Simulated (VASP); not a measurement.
Write the native input for VASP 6.6.1 that does the following.

```
Task                   : single point
Functional             : PBE
Potentials or basis    : VASP PAW PBE potentials, release 64 (Ta_pv, Be)
Cutoff                 : 520 eV
k mesh                 : 6 × 6 × 6
Occupations            : gaussian, width 0.1 eV
Spin                   : no spin polarisation
Dipole correction      : no
Further INCAR settings : ALGO = Normal; EDIFF = 1e-07; NBANDS = 14
```

The structure of TaBe lies in POSCAR:

```
TaBe
1.0
    2.9959503744      0.0000000000      0.0000000000
    0.0000000000      2.9959503744      0.0000000000
    0.0000000000      0.0000000000      2.9959503744
Ta Be
1 1
Direct
    0.0000000000      0.0000000000      0.0000000000
    0.5000000000      0.5000000000      0.5000000000
```

These files were run (other wordings do the same):

INCAR

```
  PREC = Accurate
  ENCUT = 520
  EDIFF = 1E-7
  ISMEAR = 0
  SIGMA = 0.1
  LREAL = False
  LASPH = True
  NELM = 100
  ALGO = Normal
  ISIF = 2
  LWAVE = False
  LCHARG = True
  GGA = PE
  LELF = True
  LVHAR = True
  NBANDS = 14
```

KPOINTS

```
Automatic mesh
0
Gamma
  6 6 6
```

Potentials or basis: VASP PAW PBE potentials, release 64 (Ta_pv, Be).

Run with:

```bash
$ cat potpaw_PBE.64/Ta_pv/POTCAR potpaw_PBE.64/Be/POTCAR > POTCAR
$ mpirun -np 1 vasp_std > vasp.out
```

Results of the run:

* Pressure: 0.3 GPa
* Band gap on the k mesh: zero (an odd number of electrons rules out a gap without spin polarisation)

Caveat: spin-orbit coupling is left out, which moves the levels of the heavy elements.

Wall time 15 s on 1 thread of Oxide Virtual Turin-like Processor, with other jobs on the host, peak memory 0.11 GiB.
